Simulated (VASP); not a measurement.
# YAl14O24 (a cell with a defect) in VASP: single point with LDA

Aim: the single point of YAl14O24 (a cell with a defect) with LDA.

All numbers are computed with VASP 6.6.1; they aren't measurements. Logs are shortened: lines on timing, memory, paths and dates and some standing lists are left out, and cuts for length are marked.

**1. The cell of the first run**

The cell holds a defect, 39 atoms: a = 5.181 Å, b = 10.361 Å, c = 10.361 Å, α = 55.29°, β = 55.29°, γ = 55.29°.

**2. Single point, LDA**

INCAR reads:

```
SYSTEM = YAl14O24
PREC = Accurate ; ENCUT = 520
EDIFF = 1E-6 ; ISMEAR = -1
SIGMA = 0.01 ; LREAL = Auto
LASPH = .True. ; NELM = 120
ALGO = Normal ; ISIF = 2
LWAVE = .False. ; LCHARG = .False.
GGA = CA ; NELECT = 200.0
NBANDS = 124 ; GGA_COMPAT = .False.
```

KPOINTS reads:

```
Automatic mesh
0
Gamma
  1 1 1
  0.25 0.25 0.25
```

POSCAR reads:

```
YAl14O24
1.0
    2.4039417600      1.3879164200      4.3742070900
   -4.8078835200      2.7758328500      8.7484141900
    0.0000000000     -5.5516656900      8.7484141900
Y Al O
1 14 24
Direct
    0.8758553300      0.4145108800      0.4147967300
    0.1447136900      0.0727288900      0.0761303500
    0.3198404400      0.1829580000      0.1786259900
    0.6524427600      0.3201747400      0.8276441500
    0.8471583000      0.4242421600      0.9333507300
    0.1662580400      0.0609588300      0.5820723500
    0.3722018200      0.1730539600      0.6675852100
    0.6513396200      0.8326476700      0.3174449700
    0.8596184400      0.9329429700      0.4201854500
    0.1682276100      0.5832994100      0.0568518000
    0.3606296400      0.6621373200      0.1814523900
    0.6473804600      0.8206815300      0.8272966000
    0.8457916600      0.9271938700      0.9270180800
    0.1309340500      0.5757207300      0.5782345100
    0.3509858400      0.6740829200      0.6736168600
    0.4504122900      0.0265278500      0.3719037600
    0.9754826000      0.1119077400      0.2695108100
    0.0962967500      0.3887072300      0.1814787800
    0.7469556300      0.2224998800      0.0279017000
    0.2796689900      0.2414823400      0.4929338900
    0.5463415600      0.4925950600      0.1063721500
    0.4431698600      0.0255492800      0.8764811900
    0.9438876100      0.1178862100      0.7908213400
    0.0552649100      0.3724613900      0.7221053500
    0.7736085600      0.1853167400      0.5543410100
    0.2537116800      0.2755826400      0.9658146500
    0.5217189300      0.4733703800      0.6439270700
    0.3842669500      0.5437080100      0.3847681600
    0.9393540400      0.6537269700      0.2518753500
    0.0643308200      0.8739998000      0.2178138800
    0.7485642900      0.7241979000      0.0249530500
    0.2512266000      0.7798007500      0.4723844500
    0.5651512500      0.9735581100      0.1196707200
    0.4534595900      0.5317728000      0.8649770000
    0.9359284100      0.6251584700      0.7786163200
    0.0608126700      0.8666293800      0.7256262700
    0.7427845800      0.7227733600      0.5263451500
    0.2483891700      0.7881569900      0.9580468300
    0.5710561300      0.9507074200      0.6307676200
```

Potentials or basis: VASP PAW LDA potentials, release 64 (Y_sv, Al, O).

The run is started by

```
cat potpaw_LDA.64/Y_sv/POTCAR potpaw_LDA.64/Al/POTCAR potpaw_LDA.64/O/POTCAR > POTCAR
mpirun -np 1 vasp_std > vasp.out
```

OUTCAR:

```text
SYSTEM = YAl14O24
   PREC = Accurate
   ENCUT = 520
   EDIFF = 1E-6
   ISMEAR = -1
   LREAL = Auto
   LASPH = .True.
   NELM = 120
   ISIF = 2
   GGA = CA
   NELECT = 200.0

 ion  position               nearest neighbor table
   1  0.876  0.415  0.415-  20 2.06  18 2.11  29 2.15  25 2.16  27 2.19  28 2.22   6 2.85  10 2.89
                            14 3.00   3 3.32   4 3.39   8 3.43  11 3.47  11 3.48   7 3.48   7 3.55
   2  0.145  0.073  0.076-  30 1.85  17 1.86  19 1.88  22 1.89  26 1.98  33 2.01   3 2.63   9 2.75
                            13 2.81   5 2.81   7 3.33  11 3.35
   3  0.320  0.183  0.179-  18 1.76  17 1.85  16 1.92  19 1.97  26 1.99  33 2.04   2 2.63   8 2.82
                             4 2.83  10 3.30   1 3.32   6 3.32
   4  0.652  0.320  0.828-  27 1.85  23 1.86  26 1.87  19 1.94  24 1.96  34 1.99   5 2.69   3 2.83
                            15 2.84   7 2.89  13 3.22   5 3.28   1 3.39
   5  0.847  0.424  0.933-  21 1.78  26 1.86  35 1.89  19 1.98  34 2.02  24 2.06   4 2.69  10 2.72
                             2 2.81  14 2.84  12 3.24   4 3.28
   6  0.166  0.061  0.582-  25 1.77  20 1.83  36 1.87  16 1.92  39 1.94  23 2.05   7 2.63  13 2.77
                             9 2.78   1 2.85  15 3.20   7 3.26   3 3.32
   7  0.372  0.173  0.668-  25 1.75  20 1.77  22 1.91  24 1.92  23 2.07  39 2.09   6 2.63  12 2.82
                             4 2.89   6 3.26  14 3.29   2 3.33   1 3.48   1 3.55
   8  0.651  0.833  0.317-  29 1.80  33 1.85  32 1.92  16 1.92  30 1.96  37 1.99   9 2.69   3 2.82
                            11 2.86  15 2.86  13 3.21   9 3.24   1 3.43
   9  0.860  0.933  0.420-  17 1.77  39 1.86  32 1.88  16 2.00  30 2.02  37 2.08   8 2.69   2 2.75
                             6 2.78  14 2.86   8 3.24  12 3.31
  10  0.168  0.583  0.057-  18 1.79  34 1.84  21 1.87  31 1.90  38 1.94  29 2.00  11 2.63   5 2.72
[... 21 lines left out ...]
  26  0.254  0.276  0.966-   5 1.86   4 1.87   2 1.98   3 1.99
  27  0.522  0.473  0.644-   4 1.85  15 1.88  14 2.00   1 2.19
  28  0.384  0.544  0.385-  14 1.77  11 1.77   1 2.22
  29  0.939  0.654  0.252-   8 1.80  11 1.91  10 2.00   1 2.15
  30  0.064  0.874  0.218-   2 1.85  11 1.94   8 1.96   9 2.02
  31  0.749  0.724  0.025-  10 1.90  11 1.91  12 1.94  13 1.98
  32  0.251  0.780  0.472-   9 1.88   8 1.92  15 1.95  14 2.04
  33  0.565  0.974  0.120-  13 1.82   8 1.85   2 2.01   3 2.04
  34  0.453  0.532  0.865-  15 1.83  10 1.84   4 1.99   5 2.02
  35  0.936  0.625  0.779-  12 1.86   5 1.89  14 1.96  15 2.00
  36  0.061  0.867  0.726-  15 1.85   6 1.87  12 1.99  13 2.01
  37  0.743  0.723  0.526-  14 1.86  15 1.86   8 1.99   9 2.08
  38  0.248  0.788  0.958-  12 1.82  13 1.83  10 1.94  11 2.15
  39  0.571  0.951  0.631-  12 1.82   9 1.86   6 1.94   7 2.09

  LATTYP: Found a base centered monoclinic cell.
 ALAT       =    14.1357249055
 B/A-ratio  =     0.6802457681
 C/A-ratio  =     0.3664920511
 COS(beta)  =    -0.1016821385

  Lattice vectors:

 A1 = (   7.2118252800,  -1.3879164300,  -4.3742071000)
 A2 = (   2.4039417600,   6.9395821100,  -4.3742071000)
 A3 = (   2.4039417600,   1.3879164200,   4.3742070900)

Analysis of symmetry for initial positions (statically):
=====================================================================
 Subroutine PRICEL returns:
 Original cell was already a primitive cell.

 Routine SETGRP: Setting up the symmetry group for a
 base centered monoclinic supercell.

 Subroutine GETGRP returns: Found  1 space group operations
 (whereof  1 operations were pure point group operations)
 out of a pool of  4 trial point group operations.

The static configuration has the point symmetry C_1 .

Analysis of symmetry for dynamics (positions and initial velocities):
=====================================================================
 Subroutine PRICEL returns:
 Original cell was already a primitive cell.

 Routine SETGRP: Setting up the symmetry group for a
 base centered monoclinic supercell.

 Subroutine GETGRP returns: Found  1 space group operations
 (whereof  1 operations were pure point group operations)
 out of a pool of  4 trial point group operations.

The dynamic configuration has the point symmetry C_1 .

 Subroutine INISYM returns: Found  1 space group operations
 (whereof  1 operations are pure point group operations),
 and found     1 'primitive' translations

----------------------------------------------------------------------------------------

                                     Primitive cell

  volume of cell :     350.2659

  direct lattice vectors                    reciprocal lattice vectors
     2.403941760  1.387916420  4.374207090     0.207991728  0.120084080  0.076204287
    -4.807883520  2.775832850  8.748414190    -0.103995864  0.060042040  0.038102144
[... 89 lines left out ...]

 KPOINTS: Automatic mesh

Automatic generation of k-mesh.
 Grid dimensions read from file:
 generate k-points for:    1    1    1

 Generating k-lattice:

  Cartesian coordinates                     Fractional coordinates (reciprocal lattice)
     0.207991728  0.120084080  0.076204287     1.000000000  0.000000000  0.000000000
    -0.103995864  0.060042040  0.038102144    -0.000000000  1.000000000  0.000000000
    -0.000000000 -0.120084080  0.038102144     0.000000000  0.000000000  1.000000000

  Length of vectors
     0.251967932  0.125983966  0.125983966

  Shift w.r.t. Gamma in fractional coordinates (k-lattice)
     0.250000000  0.250000000  0.250000000

 Subroutine IBZKPT returns following result:
 ===========================================

 Found      1 irreducible k-points:

 Following reciprocal coordinates:
            Coordinates               Weight
  0.250000  0.250000  0.250000      2.000000
   k-points           NKPTS =      1   k-points in BZ     NKDIM =      1   number of bands    NBANDS=    124
   number of dos      NEDOS =    301   number of ions     NIONS =     39
   total plane-waves  NPLWV = 256000
   dimension x,y,z NGX =    40 NGY =   80 NGZ =   80
   dimension x,y,z NGXF=    80 NGYF=  160 NGZF=  160
   ions per type =               1  14  24
   NGX,Y,Z   is equivalent  to a cutoff of  12.84, 12.84, 12.84 a.u.
   NGXF,Y,Z  is equivalent  to a cutoff of  25.67, 25.67, 25.67 a.u.
 SYSTEM =  YAl14O24
   PREC   = accura    normal or accurate (medium, high low for compatibility)
   ISTART =      0    job   : 0-new  1-cont  2-samecut
   ICHARG =      2    charge: 1-file 2-atom 10-const
   ISPIN  =      1    spin polarized calculation?
   LNONCOLLINEAR =      F non collinear calculations
   LSORBIT =      F    spin-orbit coupling
   LASPH  =      T    aspherical Exc in radial PAW
   ENCUT  =  520.0 eV  38.22 Ry    6.18 a.u.   9.63 19.27 19.27*2*pi/ulx,y,z
   NELM   =    120;   NELMIN=  2; NELMDL= -5     # of ELM steps
   EDIFF  = 0.1E-05   stopping-criterion for ELM
   LREAL  =      T    real-space projection
   EDIFFG = 0.1E-04   stopping-criterion for IOM
   NSW    =      0    number of steps for IOM
   IBRION =     -1    ionic relax: 0-MD 1-quasi-New 2-CG
   NFREE  =      0    steps in history (QN), initial steepest desc. (CG)
   ISIF   =      2    stress and relaxation
   ISYM   =      2    0-nonsym 1-usesym 2-fastsym
   POTIM  = 0.5000    time-step for ionic-motion
   TEBEG  =    0.0;   TEEND  =   0.0 temperature during run
   PSTRESS=    0.0 pullay stress
   NELECT =     200.0000    total number of electrons
   NUPDOWN=      -1.0000    fix difference up-down
   EMIN   =  10.00;   EMAX   =-10.00  energy-range for DOS
   EFERMI =   0.00;   METHOD = LEGACY
   ISMEAR =    -1;   SIGMA  =   0.01  broadening in eV -4-tet -1-fermi 0-gaus
   EFERMI_NEDOS =   21; number of points for ismear=-14 and -15
   IALGO  =     38    algorithm
   IMIX   =      4    mixing-type and parameters
     AMIX     =   0.40;   BMIX     =  1.00
     AMIX_MAG =   1.60;   BMIX_MAG =  1.00
  volume/ion in A,a.u.               =       8.98        60.61
  Fermi-wavevector in a.u.,A,eV,Ry     =   1.358164  2.566558 25.097435  1.844609
  Thomas-Fermi vector in A             =   2.485021
   LORBIT       =      0    0 simple, 1 ext, 2 COOP (PROOUT), +10 PAW based schemes
   GGA     = CA    functional components
   LHFCALC =     F    Hartree Fock is set to
   AEXX    =    0.0000 exact exchange contribution
   IVDW    =     0    specifies the selected vdW correction
   LEPSILON=     F    determine dielectric tensor
   LRPA    =     F    only Hartree local field effects (RPA)
 non-spin polarized calculation
  energy-cutoff  :      520.00
  volume of cell :      350.27
 maximum number of plane-waves:      9444
 NGX is ok and might be reduce to    40
   NGX = 19   NGY = 39   NGZ = 39

 number of electron     200.0000001 magnetization

 Free energy of the ion-electron system (eV)
  ---------------------------------------------------
  ext. energy  EPLUGINS =         0.00000000
  ---------------------------------------------------
  free energy    TOTEN  =      -301.22182323 eV

  energy without entropy =     -301.22182323  energy(sigma->0) =     -301.22182323

 E-fermi :   6.0603     XC(G=0): -12.0328

 val. band max:        5.7490994220   @ k =   0.2500   0.2500   0.2500
 cond. band min:      11.7882585351   @ k =   0.2500   0.2500   0.2500
 fundamental gap:      6.0391591131
 Fermi energy:         6.0602598284

 k-point     1 :       0.2500    0.2500    0.2500
  band No.  band energies     occupation
      1     -33.0084      2.00000
      2     -14.4888      2.00000
      3     -14.3422      2.00000
      4     -13.9799      2.00000
      5     -13.7794      2.00000
      6     -12.9021      2.00000
[... 104 lines left out ...]
    111      14.5041      0.00000
    112      14.6022      0.00000
 [bands above 112 left out]

------------------------ aborting loop because EDIFF is reached ----------------------------------------

  FORCE on cell =-STRESS in cart. coord.  units (eV):
  Direction    XX          YY          ZZ          XY          YZ          ZX
  --------------------------------------------------------------------------------------
  -------------------------------------------------------------------------------------
  Total       33.3609870     36.6833850     29.7891676     -3.6583674     -1.8881222     -1.5291101
  in kB      152.5989815    167.7962103    136.2608557    -16.7340116     -8.6366007     -6.9944168
  external PRESSURE =     152.2186825 kB  Pullay stress =       0.0000000 kB

 VOLUME and BASIS-vectors are now :
 -----------------------------------------------------------------------------
  energy-cutoff  :      520.00
  volume of cell :      350.27
      direct lattice vectors                 reciprocal lattice vectors
     2.403941760  1.387916420  4.374207090     0.207991728  0.120084080  0.076204287
    -4.807883520  2.775832850  8.748414190    -0.103995864  0.060042040  0.038102144
     0.000000000 -5.551665690  8.748414190    -0.000000000 -0.120084080  0.038102144

 POSITION                                       TOTAL-FORCE (eV/Angst)
 -----------------------------------------------------------------------------------
      0.11259      0.06341     11.08630         0.005045     -0.009271     -0.126237
     -0.00179     -0.01992      1.93529        -0.016068     -0.007679      0.042390
     -0.11076     -0.03990      4.56233        -0.050406     -0.004502     -0.034103
      0.02907     -2.80052     12.89551        -0.011254     -0.004877      0.015039
     -0.00319     -2.82824     15.58243        -0.002131     -0.011969     -0.002513
      0.10659     -2.83151      6.35275        -0.027482      0.037198      0.011681
[... 31 lines left out ...]
     -3.19225     -2.78622     16.36302         0.038894     -0.058900     -0.041178
     -3.19810     -0.07023     16.33332        -0.085049     -0.006790     -0.008706
 -----------------------------------------------------------------------------------
    total drift:                                0.003104     -0.004505      0.007190

  FREE ENERGIE OF THE ION-ELECTRON SYSTEM (eV)
  ---------------------------------------------------
  free  energy   TOTEN  =      -301.2218232294 eV

  energy  without entropy=     -301.2218232294  energy(sigma->0) =     -301.22182323
```

Wall time 4 min (1 thread of AMD EPYC (Zen 3), shared host); peak memory 0.38 GiB.

Results:

```
Free energy   : -301.2218 eV
Largest force : 0.353 eV/Å
```

Forces in eV/Å, atoms in the order of the input:
```
Y    0.005 -0.009 -0.126
Al  -0.016 -0.008  0.042
Al  -0.050 -0.005 -0.034
Al  -0.011 -0.005  0.015
Al  -0.002 -0.012 -0.003
Al  -0.027  0.037  0.012
Al   0.010  0.054 -0.020
Al   0.016  0.018  0.011
Al  -0.014  0.009 -0.002
Al   0.020 -0.051  0.021
Al   0.037 -0.049 -0.050
Al  -0.006  0.000 -0.003
Al   0.005 -0.006  0.005
Al   0.033  0.012  0.009
Al   0.017 -0.007 -0.026
O    0.139 -0.033 -0.020
O    0.308  0.120 -0.109
O    0.035  0.027  0.154
O   -0.043  0.112 -0.028
O   -0.074 -0.324 -0.108
O   -0.260  0.218 -0.097
O    0.111  0.005  0.004
O    0.049  0.054 -0.020
O   -0.063 -0.097  0.012
O    0.009 -0.039  0.143
O    0.049 -0.076  0.012
O   -0.107  0.014  0.031
O   -0.053  0.024  0.173
O    0.079  0.072  0.030
O   -0.062 -0.081 -0.006
O   -0.052  0.129  0.004
O    0.021 -0.092  0.021
O   -0.075 -0.004 -0.015
O    0.074 -0.003  0.000
O    0.044  0.087 -0.002
O   -0.043 -0.079  0.005
O   -0.054  0.054  0.013
O    0.039 -0.059 -0.041
O   -0.085 -0.007 -0.009
```

Levels at points of the mesh, in eV from the Fermi level:
```csv
k point,band 96,band 97,band 98,band 99,band 100,band 101,band 102,band 103,band 104,band 105
"(0.25, 0.25, 0.25)",-0.83,-0.68,-0.60,-0.47,-0.31,5.73,6.19,6.47,6.65,7.75
```

Caveat: the k points lie up to 1.22 Å⁻¹ apart, too coarse for converged energies, forces and pressures; the cell carries a net charge on a neutralising background, which shifts energy and pressure; the cell is charged against a uniform background, so pressure and absolute levels hang on convention.
